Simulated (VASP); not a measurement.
Input of a VASP 6.6.1 run:

INCAR

```
PREC = Accurate
ENCUT = 520
EDIFF = 1E-7
ISMEAR = 0
SIGMA = 0.1
LREAL = False
LASPH = True
NELM = 60
ALGO = Normal
ISIF = 2
LWAVE = False
LCHARG = False
GGA = PE
NBANDS = 24
```

File KPOINTS:

```
regular mesh
0
Gamma
  4 4 6
```

File POSCAR:

```
AlCr2C
1.0
    3.8137253396      0.0000000000      0.0000000000
    0.0000000000      3.8137253396      0.0000000000
    0.0000000000      0.0000000000      3.5496378062
Al Cr C
1 2 1
Direct
    0.5000000000      0.5000000000      0.0000000000
    0.5000000000      0.0000000000      0.5000000000
    0.0000000000      0.5000000000      0.5000000000
    0.0000000000      0.0000000000      0.5000000000
```

Potentials or basis: VASP PAW PBE potentials, release 64 (Al, Cr_pv, C).

Command:

```sh
$ cat potpaw_PBE.64/Al/POTCAR potpaw_PBE.64/Cr_pv/POTCAR potpaw_PBE.64/C/POTCAR > POTCAR
$ mpirun -np 1 vasp_std > vasp.out
```

Task: What does it give for the pressure?

Result: 0.1 GPa.

Task: Predict the band gap on the k mesh.

Result: Zero (an odd number of electrons rules out a gap without spin polarisation).

Stress tensor (GPa, compression positive):
```
 0.27  0.00  0.00
 0.00  0.27  0.00
 0.00  0.00 -0.26
```

Caveat: the k points lie up to 0.41 Å⁻¹ apart, too coarse for converged energies and pressures of a metal; the run has no spin polarisation. Spin polarisation is off, so any magnetic state and its effect on volume and gap are missing.

The PBE single point behind this (4 atoms in its input) took 63 s on one MPI rank of Intel Xeon 8259CL. The host was shared with other jobs, which can slow a run.
